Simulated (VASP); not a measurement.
CoSi:

```xyz
8
Lattice="4.4380 0.0000 0.0000 0.0000 4.4380 0.0000 0.0000 0.0000 4.4380" Properties=species:S:1:pos:R:3 pbc="T T T"
Co    3.8167    2.8403    1.5977
Co    2.8403    1.5977    3.8167
Co    1.5977    3.8167    2.8403
Co    0.6213    0.6213    0.6213
Si    0.6968    1.5222    2.9158
Si    1.5222    2.9158    0.6968
Si    2.9158    0.6968    1.5222
Si    3.7412    3.7412    3.7412
```

Base run:

```yaml
Program: VASP 6.6.1
Functional: PBEsol
Potentials_or_basis: VASP PAW PBE potentials, release 64 (Co_sv, Si)
Cutoff: 690 eV
k_mesh: 5 × 5 × 5
Occupations: fermi-dirac, width 0.05 eV
Spin: collinear spin, ferromagnetic start
Starting_moments: "[2.5, 2.5, 2.5, 2.5, 0.0, 0.0, 0.0, 0.0] μB"
Fixed_moment: 10 μB
```

Its results: pressure 27.1 GPa; site moments Co +1.98; Si +0.20 μB; largest force 0.678 eV/Å.

Problem. The run is repeated on the same cell with these changes: fixed moment from 10 μB to 12 μB; moments at the start from [2.5, 2.5, 2.5, 2.5, 0.0, 0.0, 0.0, 0.0] to [3.0, 3.0, 3.0, 3.0, 0.0, 0.0, 0.0, 0.0]. What comes out?

Solution. Pressure 37.6 GPa; site moments Co +2.25; Si +0.28 μB; largest force 0.741 eV/Å.

Caveats: the cell stands under pressure; the PAW data sets were made with another functional, which shifts forces and pressure a little; the total moment is fixed, so each spin has its own Fermi level and the state may be an excited one.

Run times: of two timed runs behind this (PBEsol single point; inputs of 8 atoms), the shorter took 3.3 min of wall time and the longer 6 min, on one MPI rank of AMD EPYC 7R13 (Zen 3) or AMD EPYC 7R43 (Zen 3). Launch command: `mpirun -np 1 vasp_std > vasp.out`. The hosts were shared, so the times are rough.
